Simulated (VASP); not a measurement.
A run of VASP 6.6.1 is set up as follows.

The input INCAR:

```
SYSTEM = Be2Hg
PREC = Accurate
ENCUT = 520
EDIFF = 1E-7
ISMEAR = 0
SIGMA = 0.1
LREAL = .False.
LASPH = .True.
NELM = 100
ALGO = Fast
ISIF = 2
LWAVE = .False.
LCHARG = .False.
GGA = PE
NBANDS = 25
```

Contents of KPOINTS:

```
Automatic mesh
0
Gamma
  14 14 14
  0 0 0
```

File POSCAR:

```
Be2Hg
1.0
   -1.8985609706      1.8985609706      7.8091829844
    1.8985609706     -1.8985609706      7.8091829844
    1.8985609706      1.8985609706     -7.8091829844
Be Hg
4 2
Direct
    0.1552643614      0.1552643614      0.0000000000
    0.9052643614      0.4052643614      0.5000000000
    0.5947356386      0.0947356386      0.5000000000
    0.8447356386      0.8447356386      0.0000000000
    0.0000000000      0.0000000000      0.0000000000
    0.7500000000      0.2500000000      0.5000000000
```

Potentials or basis: VASP PAW PBE potentials, release 64 (Be, Hg).

Launch:

```sh
$ cat potpaw_PBE.64/Be/POTCAR potpaw_PBE.64/Hg/POTCAR > POTCAR
$ mpirun -np 1 vasp_std > vasp.out
```

(1) Predict the pressure.

(2) Predict the band gap on the k mesh.

(3) Estimate the largest force.

Answers

(1) 0.2 GPa.

(2) zero (bands 16 and 17 overlap by 1.40 eV).

(3) 0.013 eV/Å.

Caveat: spin-orbit coupling is left out, which moves the levels of the heavy elements.

Timing: the PBE single point behind this (6 atoms in its input) needed 58 min (wall time) on one MPI rank of virtual AMD Turin. The host was shared with other jobs, which can slow a run.
